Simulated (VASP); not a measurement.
Runs of VASP 6.6.1 on GaCo. The structure is that of space group Pm-3m (No. 221), or close to it. The cells are those of the table. 

```csv
task,level,potentials or basis,U,cell,cutoff (eV),smearing,gap on the mesh (eV),pressure (GPa),moment (μB)
single point,r2SCAN+U,"VASP PAW PBE potentials, release 64 (Ga_d, Co)",Co d U = 6.2 eV,"a = 2.916 Å, 2 atoms",520,tetrahedron,none,16.8,(c)
single point,r2SCAN+U,"VASP PAW PBE potentials, release 64 (Ga_d, Co)",Co d U = 6.2 eV,"a = 2.819 Å, 2 atoms",520,tetrahedron,none,35.7,1.80
single point,r2SCAN+U,"VASP PAW PBE potentials, release 64 (Ga_d, Co)",Co d U = 6.2 eV,"a = 2.934 Å, 2 atoms",520,tetrahedron,none,13.7,1.97
relaxation of cell and atoms,revPBE+U,"VASP PAW PBE potentials, release 64 (Ga_d, Co_sv)",Co d U = 3.5 eV,"relaxed from a = 2.878 Å, 2 atoms",690,methfessel-paxton 0.2 eV,none,0.0,(a)
single point,r2SCAN+U,"VASP PAW PBE potentials, release 64 (Ga_d, Co)",Co d U = 6.2 eV,"a = 2.897 Å, 2 atoms",520,tetrahedron,none,19.9,(b)
```

Alike in all rows: spin collinear, ferromagnetic start; k mesh 9 × 9 × 9.

Q: Fill in the values left out.

A: (a) 0.00; (b) 1.93; (c) 1.95.

Caveats: the PAW data sets were made with another functional, which shifts forces and pressure a little; the U is typed as a test and isn't derived for this compound; the cell stands under pressure (at least some runs); tetrahedron occupations give inexact forces and stress in metals (at least some runs).

A k mesh can miss the band edges, and the runs leave out spin-orbit coupling on Ga.

A gap of «none» marks levels without a gap at the run's occupations.

The runs don't all hold the same shells in valence.

Wall time of the runs with 2 atoms in the input: r2SCAN+U single point (4 runs), 72 to 96 s each on one MPI rank of AMD EPYC 9R45 (Zen 5); revPBE+U cell relaxation, 4.6 min on one MPI rank of Intel Xeon Platinum 8488C (Sapphire Rapids). Launch command: `mpirun -np 1 vasp_std > vasp.out`. The times give a sense of scale, and aren't a controlled comparison. The hosts were shared, so the times are rough.
